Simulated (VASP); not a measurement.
# TiHg (P4/mmm) in VASP: a series of runs, part 2 of 2

VASP 6.6.1. The steps go on from the part before.

**3. Vibrations by perturbation theory, LDA**

Input file INCAR:

```
PREC = Accurate
ENCUT = 520
EDIFF = 1E-8
ISMEAR = -1
SIGMA = 0.15
LREAL = F
LASPH = T
NELM = 100
ALGO = Normal
ISIF = 2
LWAVE = F
LCHARG = F
GGA = CA
NBANDS = 19
IBRION = 8
NSW = 1
```

Input file KPOINTS:

```
Automatic mesh
0
Gamma
  14 14 10
```

Input file POSCAR:

```
TiHg
1.0
    2.9424203804      0.0000000000      0.0000000000
    0.0000000000      2.9424203804      0.0000000000
    0.0000000000      0.0000000000      4.0033985507
Ti Hg
1 1
Direct
    0.5000000000      0.5000000000      0.5000000000
    0.0000000000      0.0000000000      0.0000000000
```

Potentials or basis: VASP PAW LDA potentials, release 64 (Ti_sv, Hg).

On the command line:

```sh
> cat potpaw_LDA.64/Ti_sv/POTCAR potpaw_LDA.64/Hg/POTCAR > POTCAR
> mpirun -np 1 vasp_std > vasp.out
```

OUTCAR:

```text
PREC = Accurate
   ENCUT = 520
   EDIFF = 1E-8
   ISMEAR = -1
   LREAL = F
   LASPH = T
   NELM = 100
   ISIF = 2
   GGA = CA
   IBRION = 8
   NSW = 1

 ion  position               nearest neighbor table
   1  0.500  0.500  0.500-   2 2.89   2 2.89   2 2.89   2 2.89   2 2.89   2 2.89   2 2.89   2 2.89

   2  0.000  0.000  0.000-   1 2.89   1 2.89   1 2.89   1 2.89   1 2.89   1 2.89   1 2.89   1 2.89

  LATTYP: Found a simple tetragonal cell.
 ALAT       =     2.9424203804
 C/A-ratio  =     1.3605800780

  Lattice vectors:

 A1 = (   2.9424203804,   0.0000000000,   0.0000000000)
 A2 = (   0.0000000000,   2.9424203804,   0.0000000000)
 A3 = (   0.0000000000,   0.0000000000,   4.0033985507)

Analysis of symmetry for initial positions (statically):
=====================================================================
 Subroutine PRICEL returns:
 Original cell was already a primitive cell.
[... 769 lines left out ...]

 INTERNAL STRAIN TENSOR  FOR ION    2  DIRECTION 3   (eV/Angst):
 -----------------------------------------------------------------------------
    -0.03463  0.00000  0.00000
     0.00000 -0.03463  0.00000
     0.00000  0.00000  0.02948

 INTERNAL STRAIN TENSOR FOR ION    2 for displacements in x,y,z  (eV/Angst):
          X           Y           Z          XY          YZ          ZX
  --------------------------------------------------------------------------------
  x     0.00000     0.00000     0.00000     0.00000     0.00000     0.00000
  y     0.00000     0.00000     0.00000     0.00000     0.00000     0.00000
  z     0.00000     0.00000     0.00000     0.00000     0.00000     0.00000

 SECOND DERIVATIVES (NOT SYMMETRIZED)
 ------------------------------------
               1X          1Y          1Z          2X          2Y          2Z
  1X    -3.498085    0.000000    0.000000    3.498085    0.000000    0.000000
  1Y     0.000000   -3.498085    0.000000    0.000000    3.498085    0.000000
  1Z     0.000000    0.000000   -6.352809    0.000000    0.000000    6.352809
  2X     3.495095    0.000000    0.000000   -3.495095    0.000000    0.000000
  2Y     0.000000    3.495095    0.000000    0.000000   -3.495095    0.000000
  2Z     0.000000   -0.000000    6.357284    0.000000    0.000000   -6.357284

 Eigenvectors and eigenvalues of the dynamical matrix
 ----------------------------------------------------

   1 f  =    6.338235 THz    39.824308 2PiTHz  211.420777 cm-1    26.212824 meV
             X         Y         Z           dx          dy          dz
      1.471210  1.471210  2.001699     0.000000   -0.000000   -0.898438
      0.000000  0.000000  0.000000     0.000000   -0.000000    0.439100
[... 21 lines left out ...]
   6 f/i=    0.000880 THz     0.005532 2PiTHz    0.029368 cm-1     0.003641 meV
             X         Y         Z           dx          dy          dz
      1.471210  1.471210  2.001699     0.000000   -0.000000    0.439100
      0.000000  0.000000  0.000000     0.000000   -0.000000    0.898438

--------------------------------------------------------------------------------------------------------

 ELASTIC MODULI CONTR FROM IONIC RELAXATION (kBar)
 Direction    XX          YY          ZZ          XY          YZ          ZX
 --------------------------------------------------------------------------------
 XX           0.0000      0.0000      0.0000      0.0000      0.0000      0.0000
 YY           0.0000      0.0000      0.0000      0.0000      0.0000      0.0000
 ZZ           0.0000      0.0000      0.0000      0.0000      0.0000      0.0000
 XY           0.0000      0.0000      0.0000      0.0000      0.0000      0.0000
 YZ           0.0000      0.0000      0.0000      0.0000      0.0000      0.0000
 ZX           0.0000      0.0000      0.0000      0.0000      0.0000      0.0000
 --------------------------------------------------------------------------------
```

stdout:

```text
POSCAR found type information on POSCAR TiHg
 POSCAR found :  2 types and       2 ions
 scaLAPACK will be used
 LDA part: xc-table for (Slater(with rela. corr.)+CA(PZ))
 , standard interpolation
 POSCAR, INCAR and KPOINTS ok, starting setup
 FFT: planning ... GRIDC
 FFT: planning ... GRID_SOFT
 FFT: planning ... GRID
 WAVECAR not read
 entering main loop
 Linear response reoptimize wavefunctions to high precision
 Linear response DOF=           4
 Linear response progress:
 first order change of Fermi-energy   0.18096E-02
 force on displaced ion       1 direction 1 :  -3.498   0.000   0.000
 Linear response progress:
 first order change of Fermi-energy   0.11439E-02
 force on displaced ion       1 direction 3 :   0.000  -0.000  -6.353
 Linear response progress:
 first order change of Fermi-energy  -0.25638E-03
 force on displaced ion       2 direction 1 :  -3.495   0.000   0.000
 Linear response progress:
 first order change of Fermi-energy   0.20371E-03
 force on displaced ion       2 direction 3 :   0.000   0.000  -6.357
 Linear response finished
```

Wall time 17 min (1 thread of Intel Xeon Platinum 8488C (Sapphire Rapids), shared host); peak memory 0.59 GiB.

What came out:

| Quantity | Value |
| --- | --- |
| Highest phonon frequency at Γ | 211 cm⁻¹ |

Phonon frequencies in cm⁻¹ (negative: imaginary):
| q point | frequencies |
| --- | --- |
| (0.000, 0.000, 0.000) | 0 0 0 157 157 211 |

Caveat: the cell stands under pressure or tension, which shifts response properties; spin-orbit coupling is left out, which moves the levels of the heavy elements.
